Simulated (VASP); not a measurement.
A run of VASP 6.6.1 is set up as follows.

INCAR

```
  ALGO = Normal
  EDIFF = 1E-6
  ENCUT = 600
  GGA = PE
  GGA_COMPAT = False
  ISIF = 2
  ISMEAR = 0
  LASPH = True
  LCHARG = True
  LELF = True
  LMAXMIX = 6
  LREAL = False
  LVHAR = True
  LWAVE = False
  NBANDS = 34
  NELM = 200
  PREC = Accurate
  SIGMA = 0.1
```

KPOINTS

```
k-points
0
Gamma
  4 4 6
```

File POSCAR:

```
HoHgF4
1.0
    3.6319158100     -3.6945809200      0.0000000000
    3.6319158100      3.6945809200      0.0000000000
    0.0000000000      0.0000000000      3.3949121800
Ho Hg F
1 1 4
Direct
    0.0000000000      0.0000000000      0.0000000000
    0.5000000000      0.5000000000      0.5000000000
    0.6918020200      0.6918020200      0.0000000000
    0.7984370000      0.2015630000      0.5000000000
    0.2015630000      0.7984370000      0.5000000000
    0.3081979800      0.3081979800      0.0000000000
```

Potentials or basis: VASP PAW PBE potentials, release 64 (Ho_3, Hg, F), 4f in core.

Launch:

```console
$ cat potpaw_PBE.64/Ho_3/POTCAR potpaw_PBE.64/Hg/POTCAR potpaw_PBE.64/F/POTCAR > POTCAR
$ mpirun -np 1 vasp_std > vasp.out
```

Task: Predict the band gap on the k mesh.

Result: Zero (an odd number of electrons rules out a gap without spin polarisation).

Task: Estimate the pressure.

Result: 20.1 GPa.

Task: What does it give for the largest force?

Result: 3.924 eV/Å.

Stress tensor (GPa, compression positive):
```
13.33  0.00  0.00
 0.00 20.38  0.00
 0.00  0.00 26.70
```

Caveat: the stress differs along the axes, from 13 to 27 GPa; spin-orbit coupling is left out, which moves the levels of the heavy elements; the 4f electrons are frozen in the core, so they carry no moment and show no levels; an odd number of electrons without spin polarisation forces a metal; a magnetic or distorted state may lie lower; the run has no spin polarisation. With open d or f shells a metallic result of PBE can be an artefact of self-interaction; +U or a hybrid may open a gap.

Cost: the PBE single point behind this (6 atoms in its input) took 46 s (wall time) on one MPI rank of Intel Xeon 6975P-C (Granite Rapids). The host was shared, so the time is rough.
